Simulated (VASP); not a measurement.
Crystal: Te3WCl2.

```xyz
6
Lattice="5.1001 0.0000 0.0000 0.0000 5.1001 0.0000 0.0000 0.0000 7.6406" Properties=species:S:1:pos:R:3 pbc="T T T"
Te    2.5501    0.0000    3.8203
Te    0.0000    2.5501    3.8203
Te    2.5501    2.5501    3.8203
W     0.0000    0.0000    3.8203
Cl    0.0000    0.0000    5.6177
Cl    0.0000    0.0000    2.0229
```

The cell was generated, and may not be a known phase.

| Property | Result |
| --- | --- |
| Program | VASP 6.6.1 |
| Task | relaxation of cell and atoms |
| Functional | PBE |
| Potentials or basis | VASP PAW PBE potentials, release 64 (Te, W_sv, Cl) |
| Cutoff | 600 eV |
| k mesh | 4 × 4 × 2 |
| Occupations | gaussian, width 0.1 eV |
| Spin | no spin polarisation |

At the start: pressure 49.7 GPa; volume 33.12 Å³/atom.

How do energy, volume and symmetry change on relaxing?

Over 25 steps the energy falls by 2337.9 meV/atom and the volume is 46.67 Å³/atom (+40.9 %); space group P4/mmm (No. 123, to 0.1 Å) before and after.

The path:
```tsv
step	energy change (eV)	largest force (eV/Å)	pressure (GPa)	volume (Å³)
1	0.0000	25.5966	49.69	198.74
2	-2.1587	1.8871	-3.53	652.25
3	-2.8809	1.7526	-3.57	601.27
4	-3.4819	1.3365	-3.71	560.73
5	-8.8229	1.8213	-4.19	350.32
6	-11.9058	2.6271	0.50	267.76
7	-12.1182	1.3382	8.51	231.63
8	-12.2427	2.2063	4.14	247.22
9	-12.2532	2.0772	4.91	244.01
10	-13.5010	1.9188	-3.69	291.40
11	-13.6092	2.0017	-2.55	277.68
12	-13.9475	0.4901	0.77	260.33
13	-13.9785	0.2502	-0.15	263.87
14	-13.9785	0.1967	-0.09	263.59
15	-13.9867	0.1771	0.14	262.80
16	-13.9897	0.1576	0.37	262.01
17	-13.9962	0.2013	0.23	263.89
18	-14.0073	0.3325	-0.17	269.55
19	-14.0084	0.3839	-0.31	271.71
20	-14.0123	0.3266	-0.26	272.38
21	-14.0206	0.1489	-0.13	274.39
22	-14.0219	0.2313	0.18	278.43
23	-14.0239	0.0665	0.04	276.69
24	-14.0250	0.0537	0.04	277.52
25	-14.0274	0.0210	0.04	280.01
```

Final structure:
```yaml
crystal:
  lattice:
    - [5.79419, 0.00000, 0.00000]
    - [0.00000, 5.79419, 0.00000]
    - [0.00000, 0.00000, 8.34041]
  atoms:
    - { symbol: Te, position: [0.50000, 0.00000, 0.50000] }
    - { symbol: Te, position: [0.00000, 0.50000, 0.50000] }
    - { symbol: Te, position: [0.50000, 0.50000, 0.50000] }
    - { symbol: W, position: [0.00000, 0.00000, 0.50000] }
    - { symbol: Cl, position: [0.00000, 0.00000, 0.77424] }
    - { symbol: Cl, position: [0.00000, 0.00000, 0.22576] }
```

Caveat: the k points lie up to 0.38 Å⁻¹ apart in the final cell, too coarse for converged energies and pressures of a metal; the volume moved by over 15 % at a fixed basis, so the end points are rough; this functional lacks dispersion, which binds layers or chains, so the pressure and a relaxed spacing across them are unreliable.

Run time: the PBE cell relaxation behind this (6 atoms in its input) needed 25 min on one MPI rank of Intel Xeon 6975P-C (Granite Rapids). The command was `mpirun -np 1 vasp_std > vasp.out`. The host was shared with other jobs, which can slow a run.
